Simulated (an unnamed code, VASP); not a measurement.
## Two plane-wave programs on SrO

```
Sr O
1.0
     0.00000    2.56630    2.56630
     2.56630    0.00000    2.56630
     2.56630    2.56630    0.00000
Sr O
1 1
Direct
  0.50000 0.50000 0.50000
  0.00000 0.00000 0.00000
```

Alike in both runs: task relaxation of cell and atoms; functional LDA; k mesh 14 × 14 × 14; occupations fermi-dirac, width 0.05 eV; no spin polarisation.

|  | VASP | unnamed code |
| --- | --- | --- |
| version | VASP 6.6.1 | unnamed code |
| potentials or method | VASP PAW LDA potentials, release 64 (Sr_sv, O) | PAW with the unnamed code's default frozen-core files, scalar-relativistic |
| plane-wave cutoff (eV) | 600 | 420 |
| valence electrons in the cell | 16 | 16 |

VASP gave:

| Property | Result |
| --- | --- |
| gap on the k mesh at the Fermi level, each at its own relaxed structure (eV) | 3.07 |
| relaxed volume (Å³/atom) | 16.34 |
| relaxed length of the cell vector where the two differ most in proportion (Å) | 3.589 |

Problem. What did the unnamed code give for the same quantities?

Solution. gap on the k mesh at the Fermi level, each at its own relaxed structure (eV): 3.12; relaxed volume (Å³/atom): 16.24; relaxed length of the cell vector where the two differ most in proportion (Å): 3.581.

LDA's correlation is that of Perdew and Zunger in VASP and of Perdew and Wang (1992) in the unnamed code.

Cost of the runs:

- unnamed code: 15 s of wall time on 1 thread of an Arm Neoverse V1, started by `dft run input.yaml --threads 1 --pin off --max-ram 3072MiB --backend cpu --events-out ev --progress --plain --runs-dir out`.

Each time is that of a single run on a host shared with other jobs, which can slow it. The unnamed code's time covers its whole relaxation, of 7 steps. The unnamed code was a development build.
